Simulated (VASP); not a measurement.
A run of VASP 6.6.1 is set up as follows.

Contents of INCAR:

```
SYSTEM = AcTe
ALGO = Normal ; EDIFF = 1E-6
ENCUT = 520 ; GGA = PS
ISIF = 2 ; ISMEAR = 0
LASPH = .TRUE. ; LCHARG = .FALSE.
LREAL = .FALSE. ; LWAVE = .FALSE.
NBANDS = 25 ; NELM = 100
PREC = Accurate ; SIGMA = 0.05
```

The input KPOINTS:

```
k-points
0
G
  8 8 4
  0 0 0
```

The input POSCAR:

```
AcTe
1.0
    4.4149444236      0.0000000000      0.0000000000
   -2.2074722118      3.8234540271      0.0000000000
    0.0000000000      0.0000000000      8.6356311849
Ac Te
2 2
Direct
    0.0000000000      0.0000000000      0.0000000000
    0.0000000000      0.0000000000      0.5000000000
    0.3333333333      0.6666666667      0.2500000000
    0.6666666667      0.3333333333      0.7500000000
```

Potentials or basis: VASP PAW PBE potentials, release 64 (Ac, Te).

Run with:

```console
$ cat potpaw_PBE.64/Ac/POTCAR potpaw_PBE.64/Te/POTCAR > POTCAR
$ mpirun -np 1 vasp_std > vasp.out
```

(1) What does it give for the pressure?

(2) Estimate the band gap on the k mesh.

## Answers

(1) 0.1 GPa.

(2) zero (bands 17 and 18 overlap by 0.74 eV).

Caveat: the PAW data sets were made with another functional, which shifts forces and pressure a little; spin-orbit coupling is left out, which moves the levels of the heavy elements.

Cost: the PBEsol single point behind this (4 atoms in its input) needed 74 s of wall time on one MPI rank of AMD EPYC 9R45 (Zen 5). The host was shared with other jobs, which can slow a run.
